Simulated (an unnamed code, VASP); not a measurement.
**One calculation of NaH, two programs**

Contents of INCAR:

```
SYSTEM = NaH
PREC     = Accurate       ! precision mode
ENCUT    = 500            ! plane-wave cutoff, eV
EDIFF    = 1E-6           ! SCF threshold, eV
ISMEAR   = -1             ! smearing method
SIGMA    = 0.03           ! smearing width, eV
LREAL    = .False.        ! projectors in reciprocal space
LASPH    = .True.         ! aspherical terms in the spheres
NELM     = 120            ! most SCF steps
ALGO     = Normal         ! electronic algorithm
ISIF     = 2              ! what is computed and relaxed
LWAVE    = .False.        ! write WAVECAR
LCHARG   = .False.        ! write CHGCAR
NBANDS   = 11             ! bands
GGA_COMPAT= .False.
```

File KPOINTS:

```
Automatic mesh
0
Gamma
  9 9 9
  0 0 0
```

POSCAR

```
NaH
1.0
    0.0000000000      2.4721089453      2.4721089453
    2.4721089453      0.0000000000      2.4721089453
    2.4721089453      2.4721089453      0.0000000000
Na H
1 1
Direct
    0.0000000000      0.0000000000      0.0000000000
    0.5000000000      0.5000000000      0.5000000000
```

Input for the unnamed code:

```yaml
crystal:
  lattice:
    - [0.0, 2.4721089453, 2.4721089453]
    - [2.4721089453, 0.0, 2.4721089453]
    - [2.4721089453, 2.4721089453, 0.0]
  atoms:
    - { symbol: Na, position: [0.0, 0.0, 0.0] }
    - { symbol: H, position: [0.5, 0.5, 0.5] }
kpoints:
  mp_grid: { grid: [9, 9, 9] }
scf:
  occupations: { method: fermi_dirac, width: 0.03 }
hamiltonian:
  xc: lda
  pseudopotentials: { kind: all_electron, lapw: { basis_error: 0.001 } }
output:
  forces: true
  stress: true
  eigenvalues: true
```

Change from the starting cell: functional lda, volume scaled by 1.04.

Alike in both runs: task single point; functional LDA; k mesh 9 × 9 × 9; occupations fermi-dirac, width 0.03 eV; no spin polarisation.

|  | VASP | unnamed code |
| --- | --- | --- |
| version | VASP 6.6.1 | unnamed code |
| potentials or method | VASP PAW LDA potentials, release 64 (Na_pv, H), cutoff 500 eV | all-electron LAPW, scalar-relativistic |

|  | VASP | unnamed code | unnamed code less VASP |
| --- | --- | --- | --- |
| gap on the k mesh at the Fermi level (eV) | 3.60 | 3.60 | +0.001 |
| pressure (GPa) | -3.3 | -3.2 | +0.09 |

LDA's correlation is that of Perdew and Zunger in VASP and of Perdew and Wang (1992) in the unnamed code. The unnamed code ran all-electron here, and VASP with PAW potentials.

Run times:

- unnamed code: 1.5 s of wall time on 1 thread of an Intel Xeon Platinum 8488C (Sapphire Rapids), started by `dft run input.yaml --threads 1 --pin off --max-ram 2048MiB --backend cpu --events-out ev --progress --plain --runs-dir out`.

Each time is that of a single run on a host shared with other jobs, which can slow it. A time includes anything else that the run computed. The unnamed code was a development build. These times show the scale of the cost.
